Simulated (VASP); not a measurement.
# Zr3GeTe4 (I-42m) in VASP: single point with PBE

Aim: the single point of Zr3GeTe4 with PBE.

Everything below comes from runs of VASP 6.6.1. Logs are shortened: lines on timing, memory, paths and dates and some standing lists are left out, and cuts for length are marked.

## (1) The cell of the first run

The structure is tetragonal, space group I-42m (No. 121). Conventional cell: a = 7.212 Å, b = 7.212 Å, c = 7.379 Å, α = 90.00°, β = 90.00°, γ = 90.00°. Within 4.0 Å of Zr (site symmetry 222) lie 8 Te at 3.04 to 3.27 Å and 4 Zr at 3.61 to 3.69 Å and 2 Ge at 3.61 Å. Zr (site symmetry -42m) has 8 Te at 2.93 to 3.37 Å and 4 Zr at 3.61 Å and 2 Ge at 3.69 Å within 3.9 Å. Ge (site symmetry -42m) has 8 Te at 3.14 to 3.17 Å and 6 Zr at 3.61 to 3.69 Å within 4.1 Å. Te (site symmetry m) has 6 Zr at 2.93 to 3.37 Å and 2 Ge at 3.14 to 3.17 Å and 6 Te at 3.63 to 3.70 Å within 3.9 Å.

The cell was generated, and may not be a known phase.

## (2) Single point, PBE

INCAR reads:

```
  PREC = Accurate
  ENCUT = 500
  EDIFF = 1E-6
  ISMEAR = 0
  SIGMA = 0.2
  LREAL = F
  LASPH = T
  NELM = 120
  ALGO = Normal
  ISIF = 2
  LWAVE = F
  LCHARG = F
  GGA = PE
  NBANDS = 47
  GGA_COMPAT = F
```

KPOINTS reads:

```
regular mesh
0
Gamma
  3 3 3
```

POSCAR reads:

```
Zr3GeTe4
1.0
   -3.6060854997      3.6060854997      3.6895673216
    3.6060854997     -3.6060854997      3.6895673216
    3.6060854997      3.6060854997     -3.6895673216
Zr Ge Te
3 1 4
Direct
    0.5000000000      0.0000000000      0.5000000000
    0.0000000000      0.5000000000      0.5000000000
    0.5000000000      0.5000000000      0.0000000000
    0.0000000000      0.0000000000      0.0000000000
    0.5150582088      0.5150582088      0.4750862729
    0.0399719360      0.0399719360      0.5249137271
    0.4849417912      0.9600280640      0.0000000000
    0.9600280640      0.4849417912      0.0000000000
```

Potentials or basis: VASP PAW PBE potentials, release 64 (Zr_sv, Ge_d, Te).

Run with:

```console
> cat potpaw_PBE.64/Zr_sv/POTCAR potpaw_PBE.64/Ge_d/POTCAR potpaw_PBE.64/Te/POTCAR > POTCAR
> mpirun -np 1 vasp_std > vasp.out
```

OUTCAR:

```text
PREC = Accurate
   ENCUT = 500
   EDIFF = 1E-6
   ISMEAR = 0
   LREAL = F
   LASPH = T
   NELM = 120
   ISIF = 2
   GGA = PE

 ion  position               nearest neighbor table
   1  0.500  0.000  0.500-   6 3.04   8 3.04   7 3.04   5 3.04   5 3.27   7 3.27   8 3.27   6 3.27
                             3 3.61   3 3.61   2 3.69   2 3.69
   2  0.000  0.500  0.500-   6 3.04   7 3.04   8 3.04   5 3.04   5 3.27   8 3.27   7 3.27   6 3.27
                             3 3.61   3 3.61   1 3.69   1 3.69
   3  0.500  0.500  0.000-   7 2.93   8 2.93   6 2.93   5 2.93   5 3.37   6 3.37   7 3.37   8 3.37
                             2 3.61   1 3.61   1 3.61   2 3.61
   4  0.000  0.000  0.000-   6 3.14   5 3.14   8 3.14   7 3.14   8 3.17   7 3.17   5 3.17   6 3.17

   5  0.515  0.515  0.475-   3 2.93   2 3.04   1 3.04   4 3.14   4 3.17   2 3.27   1 3.27   3 3.37
                             7 3.63   8 3.63   8 3.63   7 3.63
   6  0.040  0.040  0.525-   3 2.93   2 3.04   1 3.04   4 3.14   4 3.17   2 3.27   1 3.27   3 3.37
                             7 3.63   8 3.63   7 3.63   8 3.63
   7  0.485  0.960  0.000-   3 2.93   1 3.04   2 3.04   4 3.14   4 3.17   1 3.27   2 3.27   3 3.37
                             5 3.63   6 3.63   5 3.63   6 3.63
   8  0.960  0.485  0.000-   3 2.93   2 3.04   1 3.04   4 3.14   4 3.17   1 3.27   2 3.27   3 3.37
                             5 3.63   6 3.63   5 3.63   6 3.63

  LATTYP: Found a body centered tetragonal cell.
 ALAT       =     7.2121709994
 C/A-ratio  =     1.0231502614

  Lattice vectors:

 A1 = (  -3.6060854997,   3.6060854997,   3.6895673216)
 A2 = (   3.6060854997,  -3.6060854997,   3.6895673216)
 A3 = (   3.6060854997,   3.6060854997,  -3.6895673216)

Analysis of symmetry for initial positions (statically):
=====================================================================
 Subroutine PRICEL returns:
 Original cell was already a primitive cell.

 Routine SETGRP: Setting up the symmetry group for a
 body centered tetragonal supercell.

 Subroutine GETGRP returns: Found  8 space group operations
 (whereof  8 operations were pure point group operations)
 out of a pool of 16 trial point group operations.

The static configuration has the point symmetry D_2d.

Analysis of symmetry for dynamics (positions and initial velocities):
=====================================================================
 Subroutine PRICEL returns:
 Original cell was already a primitive cell.

 Routine SETGRP: Setting up the symmetry group for a
 body centered tetragonal supercell.

 Subroutine GETGRP returns: Found  8 space group operations
 (whereof  8 operations were pure point group operations)
 out of a pool of 16 trial point group operations.

The dynamic configuration has the point symmetry D_2d.

 Subroutine INISYM returns: Found  8 space group operations
 (whereof  8 operations are pure point group operations),
 and found     1 'primitive' translations

----------------------------------------------------------------------------------------

                                     Primitive cell

  volume of cell :     191.9144

  direct lattice vectors                    reciprocal lattice vectors
    -3.606085500  3.606085500  3.689567322     0.000000000  0.138654505  0.135517245
     3.606085500 -3.606085500  3.689567322     0.138654505  0.000000000  0.135517245
     3.606085500  3.606085500 -3.689567322     0.138654505  0.138654505  0.000000000

  length of vectors
     6.294490629  6.294490629  6.294490629     0.193881396  0.193881396  0.196087081

  position of ions in fractional coordinates (direct lattice)
     0.500000000  0.000000000  0.500000000
     0.000000000  0.500000000  0.500000000
     0.500000000  0.500000000  0.000000000
     0.000000000  0.000000000  0.000000000
     0.515058209  0.515058209  0.475086273
     0.039971936  0.039971936  0.524913727
     0.484941791  0.960028064  0.000000000
     0.960028064  0.484941791  0.000000000

  ion indices of the primitive-cell ions
   primitive index   ion index
                 1           1
                 2           2
                 3           3
                 4           4
                 5           5
                 6           6
                 7           7
                 8           8

----------------------------------------------------------------------------------------

 KPOINTS: regular mesh

Automatic generation of k-mesh.
 Grid dimensions read from file:
 generate k-points for:    3    3    3

 Generating k-lattice:

  Cartesian coordinates                     Fractional coordinates (reciprocal lattice)
     0.000000000  0.046218168  0.045172415     0.333333333  0.000000000  0.000000000
     0.046218168  0.000000000  0.045172415     0.000000000  0.333333333  0.000000000
     0.046218168  0.046218168  0.000000000     0.000000000  0.000000000  0.333333333

  Length of vectors
     0.064627132  0.064627132  0.065362360

  Shift w.r.t. Gamma in fractional coordinates (k-lattice)
     0.000000000  0.000000000  0.000000000

 Subroutine IBZKPT returns following result:
 ===========================================

 Found      6 irreducible k-points:

 Following reciprocal coordinates:
            Coordinates               Weight
  0.000000  0.000000  0.000000      1.000000
  0.333333  0.000000  0.000000      8.000000
  0.333333  0.333333  0.000000      8.000000
 -0.333333  0.333333  0.000000      4.000000
 -0.333333  0.333333  0.333333      4.000000
 -0.333333 -0.333333  0.333333      2.000000
   k-points           NKPTS =      6   k-points in BZ     NKDIM =      6   number of bands    NBANDS=     47
   number of dos      NEDOS =    301   number of ions     NIONS =      8
   total plane-waves  NPLWV = 110592
   dimension x,y,z NGX =    48 NGY =   48 NGZ =   48
   dimension x,y,z NGXF=    96 NGYF=   96 NGZF=   96
   ions per type =               3   1   4
   NGX,Y,Z   is equivalent  to a cutoff of  12.68, 12.68, 12.68 a.u.
   NGXF,Y,Z  is equivalent  to a cutoff of  25.35, 25.35, 25.35 a.u.
 SYSTEM =  unknown system
   PREC   = accura    normal or accurate (medium, high low for compatibility)
   ISTART =      0    job   : 0-new  1-cont  2-samecut
   ICHARG =      2    charge: 1-file 2-atom 10-const
   ISPIN  =      1    spin polarized calculation?
   LNONCOLLINEAR =      F non collinear calculations
   LSORBIT =      F    spin-orbit coupling
   LASPH  =      T    aspherical Exc in radial PAW
   ENCUT  =  500.0 eV  36.75 Ry    6.06 a.u.  11.48 11.48 11.48*2*pi/ulx,y,z
   NELM   =    120;   NELMIN=  2; NELMDL= -5     # of ELM steps
   EDIFF  = 0.1E-05   stopping-criterion for ELM
   LREAL  =      F    real-space projection
   EDIFFG = 0.1E-04   stopping-criterion for IOM
   NSW    =      0    number of steps for IOM
   IBRION =     -1    ionic relax: 0-MD 1-quasi-New 2-CG
   NFREE  =      0    steps in history (QN), initial steepest desc. (CG)
   ISIF   =      2    stress and relaxation
   ISYM   =      2    0-nonsym 1-usesym 2-fastsym
   POTIM  = 0.5000    time-step for ionic-motion
   TEBEG  =    0.0;   TEEND  =   0.0 temperature during run
   PSTRESS=    0.0 pullay stress
   NELECT =      74.0000    total number of electrons
   NUPDOWN=      -1.0000    fix difference up-down
   EMIN   =  10.00;   EMAX   =-10.00  energy-range for DOS
   EFERMI =   0.00;   METHOD = LEGACY
   ISMEAR =     0;   SIGMA  =   0.20  broadening in eV -4-tet -1-fermi 0-gaus
   EFERMI_NEDOS =   21; number of points for ismear=-14 and -15
   IALGO  =     38    algorithm
   IMIX   =      4    mixing-type and parameters
     AMIX     =   0.40;   BMIX     =  1.00
     AMIX_MAG =   1.60;   BMIX_MAG =  1.00
  volume/ion in A,a.u.               =      23.99       161.89
  Fermi-wavevector in a.u.,A,eV,Ry     =   1.191561  2.251724 19.317789  1.419817
  Thomas-Fermi vector in A             =   2.327620
   LORBIT       =      0    0 simple, 1 ext, 2 COOP (PROOUT), +10 PAW based schemes
   GGA     = PE    functional components
   LHFCALC =     F    Hartree Fock is set to
   AEXX    =    0.0000 exact exchange contribution
   IVDW    =     0    specifies the selected vdW correction
   LEPSILON=     F    determine dielectric tensor
   LRPA    =     F    only Hartree local field effects (RPA)
 non-spin polarized calculation
 Gauss-broadening in eV      SIGMA  =   0.20
  energy-cutoff  :      500.00
  volume of cell :      191.91
 maximum number of plane-waves:      4888
 NGX is ok and might be reduce to    48

 number of electron      73.9999999 magnetization

 Free energy of the ion-electron system (eV)
  ---------------------------------------------------
  ext. energy  EPLUGINS =         0.00000000
  ---------------------------------------------------
  free energy    TOTEN  =       -45.73489622 eV

  energy without entropy =      -45.65634561  energy(sigma->0) =      -45.69562091

 E-fermi :   9.4102     XC(G=0): -10.7652

 val. band max:        9.4099801092   @ k =  -0.3333   0.3333   0.3333
 cond. band min:       9.5836930932   @ k =  -0.3333   0.3333   0.0000
 fundamental gap:      0.1737129840
 Fermi energy:         9.4101667687

 k-point     1 :       0.0000    0.0000    0.0000
  band No.  band energies     occupation
      1     -40.3535      2.00000
      2     -40.3451      2.00000
      3     -40.1688      2.00000
      4     -18.4529      2.00000
      5     -18.4083      2.00000
      6     -18.4083      2.00000
[... 39 lines left out ...]
     46      10.7315      0.00000
     47      10.8033      0.00000

 k-point     2 :       0.3333    0.0000    0.0000
  band No.  band energies     occupation
      1     -40.3514      2.00000
      2     -40.3472      2.00000
      3     -40.1689      2.00000
      4     -18.4198      2.00000
      5     -18.4089      2.00000
      6     -18.3895      2.00000
[... 192 lines left out ...]
 k-point     6 :      -0.3333   -0.3333    0.3333
  band No.  band energies     occupation
      1     -40.3511      2.00000
      2     -40.3477      2.00000
      3     -40.1688      2.00000
      4     -18.4234      2.00000
      5     -18.4163      2.00000
      6     -18.4163      2.00000
[... 39 lines left out ...]
     46      11.8794      0.00000
     47      11.9687      0.00000

------------------------ aborting loop because EDIFF is reached ----------------------------------------

  FORCE on cell =-STRESS in cart. coord.  units (eV):
  Direction    XX          YY          ZZ          XY          YZ          ZX
  --------------------------------------------------------------------------------------
  -------------------------------------------------------------------------------------
  Total       -0.0537088     -0.0537088     -0.1122482      0.0000000      0.0000000      0.0000000
  in kB       -0.4483825     -0.4483825     -0.9370922      0.0000000      0.0000000      0.0000000
  external PRESSURE =      -0.6112857 kB  Pullay stress =       0.0000000 kB

 VOLUME and BASIS-vectors are now :
 -----------------------------------------------------------------------------
  energy-cutoff  :      500.00
  volume of cell :      191.91
      direct lattice vectors                 reciprocal lattice vectors
    -3.606085500  3.606085500  3.689567322     0.000000000  0.138654505  0.135517245
     3.606085500 -3.606085500  3.689567322     0.138654505  0.000000000  0.135517245
     3.606085500  3.606085500 -3.689567322     0.138654505  0.138654505  0.000000000

 POSITION                                       TOTAL-FORCE (eV/Angst)
 -----------------------------------------------------------------------------------
      0.00000      3.60609      0.00000        -0.000000     -0.000000     -0.000000
      3.60609      0.00000      0.00000        -0.000000     -0.000000     -0.000000
      0.00000      0.00000      3.68957         0.000000     -0.000000     -0.000000
      0.00000      0.00000      0.00000        -0.000000     -0.000000     -0.000000
      1.71320      1.71320      2.04782        -0.017416     -0.017416      0.007647
      1.89288      1.89288     -1.64175         0.017416      0.017416      0.007647
      1.71320     -1.71320      5.33131        -0.017416      0.017416     -0.007647
     -1.71320      1.71320      5.33131         0.017416     -0.017416     -0.007647
 -----------------------------------------------------------------------------------
    total drift:                                0.000002      0.000002      0.000003

  FREE ENERGIE OF THE ION-ELECTRON SYSTEM (eV)
  ---------------------------------------------------
  free  energy   TOTEN  =       -45.7348962155 eV

  energy  without entropy=      -45.6563456077  energy(sigma->0) =      -45.69562091
```

It took 96 s on 1 thread of Intel Xeon 8481C, shared host; peak memory 0.33 GiB.

Results:

```
Free energy            : -45.7349 eV
Pressure               : -0.1 GPa
Largest force          : 0.026 eV/Å
Band gap on the k mesh : zero (bands 37 and 38 overlap by 0.28 eV)
```

Forces in eV/Å, atoms in the order of the input:
```
Zr   0.000  0.000  0.000
Zr   0.000  0.000  0.000
Zr   0.000  0.000  0.000
Ge   0.000  0.000  0.000
Te  -0.017 -0.017  0.008
Te   0.017  0.017  0.008
Te  -0.017  0.017 -0.008
Te   0.017 -0.017 -0.008
```

Levels at points of the mesh, in eV from the Fermi level:
```
           k point  band 34  band 35  band 36  band 37  band 38  band 39  band 40  band 41
(0.00, 0.00, 0.00)    -1.17    -0.57    -0.52     0.28     0.47     0.47     0.56     0.59
```

Caveat: the k points lie up to 0.41 Å⁻¹ apart; spin-orbit coupling is left out, which moves the levels of the heavy elements.

The gap in the log of VASP goes by the Fermi energy; the results here count the filled bands.